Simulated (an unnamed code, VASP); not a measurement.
## Two plane-wave programs on Cu

File INCAR:

```
  ALGO = Normal
  EDIFF = 1E-6
  ENCUT = 820
  GGA = PS
  GGA_COMPAT = False
  ISIF = 2
  ISMEAR = 0
  LASPH = True
  LCHARG = True
  LELF = True
  LREAL = False
  LVHAR = True
  LWAVE = False
  NBANDS = 26
  NELM = 120
  PREC = Accurate
  SIGMA = 0.15
```

Contents of KPOINTS:

```
k-points
0
Gamma
  24 24 12
```

The input POSCAR:

```
Cu
1.0
    2.4533046400      0.0000000000      0.0000000000
   -1.2266523200      2.1246241415      0.0000000000
    0.0000000000      0.0000000000      4.1708632185
Cu
2
Direct
    0.3333333333      0.6666666667      0.2500000000
    0.6666666667      0.3333333333      0.7500000000
```

Input for the unnamed code:

```yaml
crystal:
  lattice:
    - [2.45330464, 0.0, 0.0]
    - [-1.22665232, 2.1246241415, 0.0]
    - [0.0, 0.0, 4.1708632185]
  atoms:
    - { symbol: Cu, position: [0.3333333333, 0.6666666667, 0.25] }
    - { symbol: Cu, position: [0.6666666667, 0.3333333333, 0.75] }
basis:
  ecutwfc: 520.0
kpoints:
  mp_grid: { grid: [24, 24, 12] }
hamiltonian:
  xc: pbesol
  pseudopotentials: { kind: paw }
scf:
  occupations: { method: gaussian, width: 0.15 }
output:
  forces: true
  stress: true
  eigenvalues: true
```

Alike in both runs: task single point; functional PBEsol; k mesh 24 × 24 × 12; occupations gaussian, width 0.15 eV; no spin polarisation.

|  | VASP | unnamed code |
| --- | --- | --- |
| version | VASP 6.6.1 | unnamed code |
| potentials or method | VASP PAW PBE potentials, release 64 (Cu_sv_GW) | scalar-relativistic, plane waves, PAW |
| plane-wave cutoff (eV) | 820 | 520 |
| valence electrons in the cell | 38 | 38 |

```csv
,VASP,unnamed code,unnamed code less VASP
gap on the k mesh at the Fermi level (eV),none,none,-
pressure (GPa),6.2,7.8,+1.67
"traceless stress, the component that is largest in VASP (GPa)",-5.78,-5.77,+0.011
```

VASP's potentials were made for PBE, not for PBEsol. A gap of «none» marks a metal or a gap that the smearing closes.

Time and hardware:

|  | unnamed code | VASP |
| --- | --- | --- |
| wall time | 20 s | not given |
| run on | 1 thread | 1 core |
| processor | Arm Neoverse N1 | AMD EPYC 7R43 (Zen 3) |
| launch command | `dft run input.yaml --threads 1 --pin off --max-ram 2048MiB --backend cpu --events-out ev --progress --plain --runs-dir out` | `mpirun -np 1 vasp_std > vasp.out` |

Each run was timed once on a shared host, so it is rough. A run may also have computed things that aren't shown. The unnamed code was a development build. These times show the scale of the cost.
